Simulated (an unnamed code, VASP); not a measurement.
# LiP2 in VASP and in the unnamed code

```
Li P
1.0
     4.65693    0.00000    0.00000
     0.00000    4.65693    0.00000
     0.00000    0.00000    4.65693
Li P
1 2
Cartesian
  0.0000 0.0000 0.0000
  2.3285 0.0000 0.0000
  0.0000 2.3285 0.0000
```

Change from the starting cell: ordered vacancies on the anion sites of rhenium trioxide (P4/mmm, No. 123).

Alike in both runs: task relaxation of cell and atoms; functional PBE; k mesh 10 × 10 × 10; occupations gaussian, width 0.1 eV; no spin polarisation.

|  | VASP | unnamed code |
| --- | --- | --- |
| version | VASP 6.6.1 | unnamed code |
| potentials or method | VASP PAW PBE potentials, release 64 (Li_sv, P), cutoff 600 eV | scalar-relativistic, plane waves, PAW |
| valence electrons in the cell | 13 | 13 |

The unnamed code gave:

```
gap on the k mesh at the Fermi level, each at its own relaxed structure (eV) : none
relaxed volume (Å³/atom)                                                     : 18.80
relaxed cell length with the largest relative difference (Å)                 : 5.079
```

Task: Estimate VASP's values.

Result: gap on the k mesh at the Fermi level, each at its own relaxed structure (eV): none; relaxed volume (Å³/atom): 18.72; relaxed cell length with the largest relative difference (Å): 5.072.

A gap of «none» marks a metal or a gap that the smearing closes.

Noted on VASP's run: the cutoff is short for stress, so the pressure is rough; the volume moved by over 15 %.

Time and hardware:

- unnamed code: 5.5 min of wall time on 1 thread of an Arm Neoverse N1, started by `dft run input.yaml --threads 1 --pin off --max-ram 2048MiB --backend cpu --events-out ev --progress --plain --runs-dir out`.

Each run was timed once on a host shared with other jobs, which can slow it. The unnamed code's time covers its whole relaxation, of 21 steps. The unnamed code was a development build.
